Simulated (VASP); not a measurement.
A run of VASP 6.6.1:

The input POSCAR:

```
Ir
1.0
    0.5732010000     -2.7899340000      0.0000000000
    0.0000000000      1.4538480000     -2.4492060000
    6.5031250000      2.7899340000      0.0000000000
Ir
3
Direct
    0.0000000000      0.0000000000      0.0000000000
    0.2222200000      0.7777800000      0.6666600000
    0.7777800000      0.2222200000      0.3333400000
```

The input INCAR.step1:

```
SYSTEM = Ir
PREC = Accurate
ENCUT = 520
ISMEAR = -1
SIGMA = 0.1
LREAL = .FALSE.
LASPH = .TRUE.
NELM = 80
ISYM = 0
NBANDS = 20
GGA = PE
ALGO = Normal
EDIFF = 1E-4
LWAVE = .TRUE.
LCHARG = .FALSE.
```

INCAR.step2

```
SYSTEM = Ir
PREC = Accurate
ENCUT = 520
EDIFF = 1E-6
ISMEAR = -1
SIGMA = 0.1
LREAL = .FALSE.
LASPH = .TRUE.
NELM = 80
ALGO = Normal
ISIF = 2
LWAVE = .FALSE.
LCHARG = .FALSE.
METAGGA = R2SCAN
LMIXTAU = .TRUE.
ISYM = 0
NBANDS = 20
ISTART = 1
```

KPOINTS

```
regular mesh
0
G
  14 14 5
  0 0 0
```

Potentials or basis: VASP PAW PBE potentials, release 64 (Ir).

The run is started by

```sh
$ cat potpaw_PBE.64/Ir/POTCAR > POTCAR
$ cp INCAR.step1 INCAR
$ mpirun -np 1 vasp_std > vasp.out
$ cp INCAR.step2 INCAR
$ mpirun -np 1 vasp_std > vasp.out
```

Hardware: 1 thread of Intel(R) Xeon(R) 6975P-C (Granite Rapids) (shared host).

Task: How long does it take, and how much memory?

Result: It took 10 min on 1 thread of Intel(R) Xeon(R) 6975P-C (Granite Rapids), with other jobs on the host, peak memory 0.48 GiB. Counts: k points 492.
